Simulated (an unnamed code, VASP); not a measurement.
# Two plane-wave programs on Ru2Rh

INCAR

```
ALGO = Normal ; EDIFF = 1E-6
ENCUT = 500 ; GGA = PE
GGA_COMPAT = F ; ISIF = 2
ISMEAR = 0 ; ISPIN = 2
LASPH = T ; LCHARG = F
LMAXMIX = 4 ; LORBIT = 11
LREAL = F ; LWAVE = F
MAGMOM = 1 1 1 ; NBANDS = 32
NELM = 200 ; PREC = Accurate
SIGMA = 0.1
```

KPOINTS

```
k-points
0
Gamma
  6 6 4
```

POSCAR

```
Ru2Rh
1.0
    2.7095439407      0.0000000000      0.0000000000
    0.0000000000      2.7095439407      0.0000000000
    0.0000000000      0.0000000000      6.0848007819
Ru Rh
2 1
Direct
    0.5000000000      0.5000000000      0.3154540710
    0.5000000000      0.5000000000      0.6845459290
    0.0000000000      0.0000000000      0.0000000000
```

Input for the unnamed code:

```yaml
crystal:
  lattice:
    - [2.7095439407, 0.0, 0.0]
    - [0.0, 2.7095439407, 0.0]
    - [0.0, 0.0, 6.0848007819]
  atoms:
    - { symbol: Ru, position: [0.5, 0.5, 0.315454071], spin: 1.0 }
    - { symbol: Ru, position: [0.5, 0.5, 0.684545929], spin: 1.0 }
    - { symbol: Rh, position: [0.0, 0.0, 0.0], spin: 1.0 }
basis:
  ecutwfc: 420
kpoints:
  mp_grid: { grid: [6, 6, 4] }
hamiltonian:
  xc: pbe
scf:
  occupations: { method: gaussian, width: 0.1 }
  lower_state_search: "off"
output:
  forces: true
  stress: true
  eigenvalues: true
  populations: true
magnetization:
  spin_polarized: true
```

Change from the starting cell: species swapped into the Ga2Cu type (P4/mmm, No. 123).

Alike in both runs: task single point; functional PBE; k mesh 6 × 6 × 4; occupations gaussian, width 0.1 eV; collinear spin.

```csv
,VASP,unnamed code
version,VASP 6.6.1,unnamed code
potentials or method,"VASP PAW PBE potentials, release 64 (Ru_pv, Rh_pv)","scalar-relativistic, plane waves, PAW"
plane-wave cutoff (eV),500,420
valence electrons in the cell,43,49
```

The unnamed code gave:

* gap on the k mesh at the Fermi level (eV): none
* pressure (GPa): 0.1
* traceless stress, the component that is largest in VASP (GPa): 0.05
* rms of the force components (eV/Å): 0.001
* net moment per atom (μB): 0.00

Task: Estimate VASP's values.

Result: gap on the k mesh at the Fermi level (eV): none; pressure (GPa): 0.3; traceless stress, the component that is largest in VASP (GPa): 0.71; rms of the force components (eV/Å): 0.062; net moment per atom (μB): 0.00.

Atom by atom the forces differ by 0.061 eV/Å (rms over components). A gap of «none» marks a metal or a gap that the smearing closes. VASP's potentials hold 43 valence electrons a cell and the unnamed code's 49, so a difference there can come from the potentials and not from the codes. The unnamed code's warnings: seeded moment not kept.

The k mesh is coarse, so the values compare programs but aren't converged.

Run times:

|  | unnamed code | VASP |
| --- | --- | --- |
| wall time | 16 s | not given |
| run on | 1 thread | 1 core |
| processor | AMD EPYC (Zen 3) | Intel Xeon |
| launch command | `dft run input.yaml --threads 1 --pin off --max-ram 2560MiB --backend cpu --events-out ev --progress --plain --runs-dir out` | `mpirun -np 1 vasp_std > vasp.out` |

Each run was timed once on a host shared with other jobs, which can slow it. A time includes anything else that the run computed. The unnamed code was a development build.
